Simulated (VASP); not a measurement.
Write the native input for VASP 6.6.1 that does the following.

* Task: single point
* Functional: HSE06
* Potentials or basis: VASP PAW PBE potentials, release 64 (Mg, I)
* Cutoff: 520 eV
* k mesh: 6 × 6 × 1
* Occupations: fermi-dirac, width 0.02 eV
* Spin: no spin polarisation
* Dipole correction: yes
* Grid for exact exchange (PRECFOCK): Normal
* Further INCAR settings: ALGO = Normal; EDIFF = 1e-06; NBANDS = 15
* Share of exact exchange: 0.25
* Screening parameter: 0.2079 1/Å

The system is MgI2, a slab with vacuum.

```
Mg I
1.0
     4.07437    0.00000    0.00000
    -2.03719    3.52851    0.00000
     0.00000    0.00000   30.90767
Mg I
1 2
Direct
  0.33333 0.66667 0.29119
  0.66667 0.33333 0.35049
  0.66667 0.33333 0.23189
```

One way to write it, as run:

POSCAR

```
MgI2
1.0
    4.0743737378      0.0000000000      0.0000000000
   -2.0371868689      3.5285111615      0.0000000000
    0.0000000000      0.0000000000     30.9076676032
Mg I
1 2
Direct
    0.3333333333      0.6666666667      0.2911898793
    0.6666666667      0.3333333333      0.3504933929
    0.6666666667      0.3333333333      0.2318863657
```

INCAR.step1

```
PREC = Accurate
ENCUT = 520
EDIFF = 1E-5
ISMEAR = -1
SIGMA = 0.02
LREAL = F
LASPH = T
NELM = 60
ALGO = Normal
ISIF = 2
LWAVE = T
LCHARG = F
LDIPOL = T
IDIPOL = 3
DIPOL = 0.5 0.5 0.291
NBANDS = 15
GGA = PE
```

INCAR.step2

```
PREC = Accurate
ENCUT = 520
EDIFF = 1E-6
ISMEAR = -1
SIGMA = 0.02
LREAL = F
LASPH = T
NELM = 60
ALGO = Normal
ISIF = 2
LWAVE = F
LCHARG = F
LDIPOL = T
IDIPOL = 3
DIPOL = 0.5 0.5 0.291
GGA = PE
LHFCALC = T
HFSCREEN = 0.2079
PRECFOCK = Normal
NBANDS = 15
ISTART = 1
```

KPOINTS

```
Automatic mesh
0
Gamma
  6 6 1
```

Potentials or basis: VASP PAW PBE potentials, release 64 (Mg, I).

Command:

```sh
$ cat potpaw_PBE.64/Mg/POTCAR potpaw_PBE.64/I/POTCAR > POTCAR
$ cp INCAR.step1 INCAR
$ mpirun -np 1 vasp_std > vasp.out
$ cp INCAR.step2 INCAR
$ mpirun -np 1 vasp_std > vasp.out
```

It gave:

```json
{
 "Largest force": "0.022 eV/Å",
 "Band gap on the k mesh": "3.87 eV (least direct gap 3.98 eV)"
}
```

Caveat: the PAW data sets were made with another functional, which shifts forces and pressure a little; spin-orbit coupling is left out, which moves the levels of the heavy elements.

Run time: 32 min on 1 thread of AMD EPYC 7R43 64-Core Processor (Zen 3), on a shared host, peak memory 0.65 GiB.
